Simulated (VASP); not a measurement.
A run of VASP 6.6.1:

INCAR

```
SYSTEM = Cl
ALGO     = Normal         ! electronic algorithm
EDIFF    = 1E-6           ! SCF threshold, eV
ENCUT    = 520            ! plane-wave cutoff, eV
GGA      = PE             ! functional
ISIF     = 2              ! what is computed and relaxed
ISMEAR   = 0              ! smearing method
LASPH    = .TRUE.         ! aspherical terms in the spheres
LCHARG   = .FALSE.        ! write CHGCAR
LREAL    = .FALSE.        ! projectors in reciprocal space
LWAVE    = .FALSE.        ! write WAVECAR
NBANDS   = 22             ! bands
NELM     = 80             ! most SCF steps
PREC     = Accurate       ! precision mode
SIGMA    = 0.011          ! smearing width, eV
```

The input KPOINTS:

```
k-points
0
G
  7 7 4
  0 0 0
```

The input POSCAR:

```
Cl
1.0
    3.1450000000     -2.2500000000      0.0000000000
    3.1450000000      2.2500000000      0.0000000000
    0.0000000000      0.0000000000      8.2100000000
Cl
4
Direct
    0.3700000000      0.6300000000      0.4000000000
    0.1300000000      0.8700000000      0.9000000000
    0.6300000000      0.3700000000      0.6000000000
    0.8700000000      0.1300000000      0.1000000000
```

Potentials or basis: VASP PAW PBE potentials, release 64 (Cl).

The run is started by

```console
$ cat potpaw_PBE.64/Cl/POTCAR > POTCAR
$ mpirun -np 1 vasp_std > vasp.out
```

Hardware: 1 thread of Intel Xeon 8259CL, on a shared host.

Q: How long does it take, and how much memory?

A: It took 120 s on 1 thread of Intel Xeon 8259CL, with other jobs on the host, peak memory 0.26 GiB. Counts: scf iterations 12, k points 48.
